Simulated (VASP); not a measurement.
# ScBi in VASP: single point with HSE06

Aim: the single point of ScBi with HSE06.

Everything below comes from runs of VASP 6.6.1. Logs are shortened: lines on timing, memory, paths and dates and some standing lists are left out, and cuts for length are marked.

### Step 1. The cell of the first run

The cell holds a slab with vacuum, 2 atoms: a = 4.860 Å, b = 4.860 Å, c = 24.600 Å, α = 90.00°, β = 90.00°, γ = 120.00°.

### Step 2. Single point, HSE06

The input, POSCAR:

```
ScBi
1.0
    4.8595026827      0.0000000000      0.0000000000
   -2.4297513413      4.2084527730      0.0000000000
    0.0000000000      0.0000000000     24.6000000000
Sc Bi
1 1
Direct
    0.3333333333      0.6666666667      0.3333333333
    0.6666666667      0.3333333333      0.3333333333
```

The input, INCAR.step1:

```
SYSTEM = ScBi
PREC = Accurate ; ENCUT = 400
EDIFF = 1E-5 ; ISMEAR = -1
SIGMA = 0.02 ; LREAL = .False.
LASPH = .True. ; NELM = 120
ALGO = Normal ; ISIF = 2
LWAVE = .True. ; LCHARG = .False.
LDIPOL = .True. ; IDIPOL = 3
DIPOL = 0.5 0.5 0.333 ; GGA = PE
NBANDS = 20 ; GGA_COMPAT = .False.
NELMDL = -8
```

The input, INCAR.step2:

```
SYSTEM = ScBi
PREC = Accurate ; ENCUT = 400
EDIFF = 1E-6 ; ISMEAR = -1
SIGMA = 0.02 ; LREAL = .False.
LASPH = .True. ; NELM = 120
ALGO = Normal ; ISIF = 2
LWAVE = .False. ; LCHARG = .False.
LDIPOL = .True. ; IDIPOL = 3
DIPOL = 0.5 0.5 0.333 ; GGA = PE
LHFCALC = .True. ; HFSCREEN = 0.2079
PRECFOCK = Normal ; ISTART = 1
NBANDS = 20 ; GGA_COMPAT = .False.
```

The input, KPOINTS:

```
Automatic mesh
0
Gamma
  6 6 1
  0 0 0
```

Potentials or basis: VASP PAW PBE potentials, release 64 (Sc_sv, Bi_d).

On the command line:

```bash
cat potpaw_PBE.64/Sc_sv/POTCAR potpaw_PBE.64/Bi_d/POTCAR > POTCAR
cp INCAR.step1 INCAR
mpirun -np 1 vasp_std > vasp.out
cp INCAR.step2 INCAR
mpirun -np 1 vasp_std > vasp.out
```

OUTCAR:

```text
SYSTEM = ScBi
   PREC = Accurate
   ENCUT = 400
   EDIFF = 1E-6
   ISMEAR = -1
   LREAL = .False.
   LASPH = .True.
   NELM = 120
   ISIF = 2
   GGA = PE
   LHFCALC = .True.
   HFSCREEN = 0.2079
   PRECFOCK = Normal
   ISTART = 1

 ion  position               nearest neighbor table
   1  0.333  0.667  0.333-   2 2.81   2 2.81   2 2.81
   2  0.667  0.333  0.333-   1 2.81   1 2.81   1 2.81

  LATTYP: Found a hexagonal cell.
 ALAT       =     4.8595026827
 C/A-ratio  =     5.0622464080

  Lattice vectors:

 A1 = (   4.8595026827,   0.0000000000,   0.0000000000)
 A2 = (  -2.4297513413,   4.2084527730,   0.0000000000)
 A3 = (   0.0000000000,   0.0000000000,  24.6000000000)

Analysis of symmetry for initial positions (statically):
=====================================================================
 Subroutine PRICEL returns:
 Original cell was already a primitive cell.

 Routine SETGRP: Setting up the symmetry group for a
 hexagonal supercell.

 Subroutine GETGRP returns: Found 12 space group operations
 (whereof  6 operations were pure point group operations)
 out of a pool of 24 trial point group operations.

The static configuration has the point symmetry C_3v.
 The point group associated with its full space group is D_3h.

Analysis of symmetry for dynamics (positions and initial velocities):
=====================================================================
 Subroutine PRICEL returns:
 Original cell was already a primitive cell.

 Routine SETGRP: Setting up the symmetry group for a
 hexagonal supercell.

 Subroutine GETGRP returns: Found 12 space group operations
 (whereof  6 operations were pure point group operations)
 out of a pool of 24 trial point group operations.

The dynamic configuration has the point symmetry C_3v.
 The point group associated with its full space group is D_3h.

 Subroutine INISYM returns: Found 12 space group operations
 (whereof  6 operations are pure point group operations),
 and found     1 'primitive' translations

----------------------------------------------------------------------------------------

                                     Primitive cell

  volume of cell :     503.0943

  direct lattice vectors                    reciprocal lattice vectors
     4.859502683  0.000000000  0.000000000     0.205782374  0.118808509  0.000000000
    -2.429751341  4.208452773  0.000000000     0.000000000  0.237617018  0.000000000
     0.000000000  0.000000000 24.600000000     0.000000000  0.000000000  0.040650407

  length of vectors
     4.859502683  4.859502683 24.600000000     0.237617018  0.237617018  0.040650407

  position of ions in fractional coordinates (direct lattice)
     0.333333333  0.666666667  0.333333333
     0.666666667  0.333333333  0.333333333

  ion indices of the primitive-cell ions
   primitive index   ion index
                 1           1
                 2           2

----------------------------------------------------------------------------------------

 KPOINTS: Automatic mesh

Automatic generation of k-mesh.
 Grid dimensions read from file:
 generate k-points for:    6    6    1

 Generating k-lattice:

  Cartesian coordinates                     Fractional coordinates (reciprocal lattice)
     0.034297062  0.019801418  0.000000000     0.166666667 -0.000000000  0.000000000
     0.000000000  0.039602836  0.000000000     0.000000000  0.166666667  0.000000000
     0.000000000  0.000000000  0.040650407     0.000000000  0.000000000  1.000000000

  Length of vectors
     0.039602836  0.039602836  0.040650407

  Shift w.r.t. Gamma in fractional coordinates (k-lattice)
     0.000000000  0.000000000  0.000000000

 Subroutine IBZKPT returns following result:
 ===========================================

 Found      7 irreducible k-points:

 Following reciprocal coordinates:
            Coordinates               Weight
  0.000000  0.000000  0.000000      1.000000
  0.166667  0.000000  0.000000      6.000000
  0.333333  0.000000  0.000000      6.000000
  0.500000  0.000000  0.000000      3.000000
  0.166667  0.166667  0.000000      6.000000
  0.333333  0.166667  0.000000     12.000000
  0.333333  0.333333  0.000000      2.000000
   k-points           NKPTS =      7   k-points in BZ     NKDIM =     36   number of bands    NBANDS=     20
   number of dos      NEDOS =    301   number of ions     NIONS =      2
   total plane-waves  NPLWV = 163840
   dimension x,y,z NGX =    32 NGY =   32 NGZ =  160
   dimension x,y,z NGXF=    64 NGYF=   64 NGZF=  320
   ions per type =               1   1
   NGX,Y,Z   is equivalent  to a cutoff of  10.95, 10.95, 10.81 a.u.
   NGXF,Y,Z  is equivalent  to a cutoff of  21.89, 21.89, 21.63 a.u.
 SYSTEM =  ScBi
   PREC   = accura    normal or accurate (medium, high low for compatibility)
   ISTART =      1    job   : 0-new  1-cont  2-samecut
   ICHARG =      0    charge: 1-file 2-atom 10-const
   ISPIN  =      1    spin polarized calculation?
   LNONCOLLINEAR =      F non collinear calculations
   LSORBIT =      F    spin-orbit coupling
   LASPH  =      T    aspherical Exc in radial PAW
   ENCUT  =  400.0 eV  29.40 Ry    5.42 a.u.   7.92  7.92 40.12*2*pi/ulx,y,z
   NELM   =    120;   NELMIN=  2; NELMDL=  0     # of ELM steps
   EDIFF  = 0.1E-05   stopping-criterion for ELM
   LREAL  =      F    real-space projection
   EDIFFG = 0.1E-04   stopping-criterion for IOM
   NSW    =      0    number of steps for IOM
   IBRION =     -1    ionic relax: 0-MD 1-quasi-New 2-CG
   NFREE  =      0    steps in history (QN), initial steepest desc. (CG)
   ISIF   =      2    stress and relaxation
   ISYM   =      3    0-nonsym 1-usesym 2-fastsym
   POTIM  = 0.5000    time-step for ionic-motion
   TEBEG  =    0.0;   TEEND  =   0.0 temperature during run
   PSTRESS=    0.0 pullay stress
   NELECT =      26.0000    total number of electrons
   NUPDOWN=      -1.0000    fix difference up-down
   EMIN   =  10.00;   EMAX   =-10.00  energy-range for DOS
   EFERMI =   0.00;   METHOD = LEGACY
   ISMEAR =    -1;   SIGMA  =   0.02  broadening in eV -4-tet -1-fermi 0-gaus
   EFERMI_NEDOS =   21; number of points for ismear=-14 and -15
   IALGO  =     38    algorithm
   IMIX   =      1    mixing-type and parameters
     AMIX     =   0.40;   BMIX     =  1.00
     AMIX_MAG =   1.60;   BMIX_MAG =  1.00
  volume/ion in A,a.u.               =     251.55      1697.52
  Fermi-wavevector in a.u.,A,eV,Ry     =   0.609794  1.152343  5.059301  0.371848
  Thomas-Fermi vector in A             =   1.665119
   LORBIT       =      0    0 simple, 1 ext, 2 COOP (PROOUT), +10 PAW based schemes
   GGA     = PE    functional components
   LHFCALC =     T    Hartree Fock is set to
   PRECFOCK=normal    Normal, Fast or Accurate (Low or Medium for compatibility)
   ENCUT4O =  -1.0   cutoff for four orbital integrals eV
   NKREDX  =     1    reduce k-point grid by
   NKREDY  =     1    reduce k-point grid by
   NKREDZ  =     1    reduce k-point grid by
   AEXX    =    0.2500 exact exchange contribution
   HFSCREEN=    0.2079 screening length (either q_TF or 0.3 A-1)
   HFSCREENC=   0.2079 screening length for correlation (either q_TF or 0.3 A-1)
   ENCUTFOCK=  -1.0 apply spherical cutoff to Coloumb kernel
   IVDW    =     0    specifies the selected vdW correction
   LEPSILON=     F    determine dielectric tensor
   LRPA    =     F    only Hartree local field effects (RPA)
 non-spin polarized calculation
  energy-cutoff  :      400.00
  volume of cell :      503.09
 maximum number of plane-waves:      9186
 NGX is ok and might be reduce to    32
  NGX = 24; NGY = 24; NGZ =126

 dipolmoment           0.000000      0.000000     -0.000000 electrons x Angstroem

 number of electron      25.9999993 magnetization

 dipolmoment           0.000000      0.000000      0.000083 electrons x Angstroem

 Free energy of the ion-electron system (eV)
  ---------------------------------------------------
  ext. energy  EPLUGINS =         0.00000000
  ---------------------------------------------------
  free energy    TOTEN  =       -11.64194771 eV

  energy without entropy =      -11.64194771  energy(sigma->0) =      -11.64194771

 E-fermi :  -3.5033     XC(G=0):  -1.4736

 val. band max:       -4.1276321386   @ k =   0.3333   0.3333   0.0000
 cond. band min:      -1.9456495478   @ k =   0.3333   0.3333   0.0000
 fundamental gap:      2.1819825908
 Fermi energy:        -3.5032633497

 k-point     1 :       0.0000    0.0000    0.0000
  band No.  band energies     occupation
      1     -58.3053      2.00000
      2     -35.5313      2.00000
      3     -35.2541      2.00000
      4     -35.2541      2.00000
      5     -26.6023      2.00000
      6     -26.5806      2.00000
[... 12 lines left out ...]
     19       1.0228      0.00000
     20       1.2439      0.00000

 k-point     2 :       0.1667    0.0000    0.0000
  band No.  band energies     occupation
      1     -58.3052      2.00000
      2     -35.5307      2.00000
      3     -35.2560      2.00000
      4     -35.2542      2.00000
      5     -26.6021      2.00000
      6     -26.5845      2.00000
[... 12 lines left out ...]
     19       0.6850      0.00000
     20       1.1856      0.00000

 k-point     3 :       0.3333    0.0000    0.0000
  band No.  band energies     occupation
      1     -58.3050      2.00000
      2     -35.5296      2.00000
      3     -35.2598      2.00000
      4     -35.2544      2.00000
      5     -26.6040      2.00000
      6     -26.5900      2.00000
[... 12 lines left out ...]
     19       1.2374      0.00000
     20       1.3380      0.00000

 k-point     4 :       0.5000    0.0000    0.0000
  band No.  band energies     occupation
      1     -58.3048      2.00000
      2     -35.5290      2.00000
      3     -35.2617      2.00000
      4     -35.2545      2.00000
      5     -26.6066      2.00000
      6     -26.5912      2.00000
[... 12 lines left out ...]
     19       0.9735      0.00000
     20       1.7489      0.00000

 k-point     5 :       0.1667    0.1667    0.0000
  band No.  band energies     occupation
      1     -58.3050      2.00000
      2     -35.5299      2.00000
      3     -35.2586      2.00000
      4     -35.2546      2.00000
      5     -26.6028      2.00000
      6     -26.5886      2.00000
[... 12 lines left out ...]
     19       1.1728      0.00000
     20       1.4020      0.00000

 k-point     6 :       0.3333    0.1667    0.0000
  band No.  band energies     occupation
      1     -58.3049      2.00000
      2     -35.5290      2.00000
      3     -35.2610      2.00000
      4     -35.2552      2.00000
      5     -26.6048      2.00000
      6     -26.5941      2.00000
[... 12 lines left out ...]
     19       1.0137      0.00000
     20       1.9645      0.00000

 k-point     7 :       0.3333    0.3333    0.0000
  band No.  band energies     occupation
      1     -58.3048      2.00000
      2     -35.5287      2.00000
      3     -35.2611      2.00000
      4     -35.2562      2.00000
      5     -26.6015      2.00000
      6     -26.6007      2.00000
[... 12 lines left out ...]
     19       0.5792      0.00000
     20       2.5929      0.00000

------------------------ aborting loop because EDIFF is reached ----------------------------------------

 vacuum level on the upper side and lower side of the slab       (xc-potential included)         0.003         0.003

  FORCE on cell =-STRESS in cart. coord.  units (eV):
  Direction    XX          YY          ZZ          XY          YZ          ZX
  --------------------------------------------------------------------------------------
  -------------------------------------------------------------------------------------
  Total       -0.0005858     -0.0005858     -0.0602976     -0.0000000      0.0000000     -0.0000000
  in kB       -0.0018656     -0.0018656     -0.1920265     -0.0000000      0.0000000     -0.0000000
  external PRESSURE =      -0.0652526 kB  Pullay stress =       0.0000000 kB

 VOLUME and BASIS-vectors are now :
 -----------------------------------------------------------------------------
  energy-cutoff  :      400.00
  volume of cell :      503.09
      direct lattice vectors                 reciprocal lattice vectors
     4.859502683  0.000000000  0.000000000     0.205782374  0.118808509  0.000000000
    -2.429751341  4.208452773  0.000000000     0.000000000  0.237617018  0.000000000
     0.000000000  0.000000000 24.600000000     0.000000000  0.000000000  0.040650407

 POSITION                                       TOTAL-FORCE (eV/Angst)
 -----------------------------------------------------------------------------------
     -0.00000      2.80564      8.20000         0.000000     -0.000000     -0.000000
      2.42975      1.40282      8.20000         0.000000      0.000000      0.000000
 -----------------------------------------------------------------------------------
    total drift:                                0.000001     -0.000001     -0.000035

  FREE ENERGIE OF THE ION-ELECTRON SYSTEM (eV)
  ---------------------------------------------------
  free  energy   TOTEN  =       -11.6419477146 eV

  energy  without entropy=      -11.6419477146  energy(sigma->0) =      -11.64194771

 vacuum level on the upper side and lower side of the slab         1.132         1.131
```

Run time: 1.8 h. Hardware: 1 thread of Intel Xeon 8259CL, shared host; peak memory 0.61 GiB.

What came out:

```yaml
Free_energy: -11.6419 eV
Band_gap_on_the_k_mesh: 2.18 eV
```

Caveat: the PAW data sets were made with another functional, which shifts forces and pressure a little; spin-orbit coupling is left out, which moves the levels of the heavy elements.
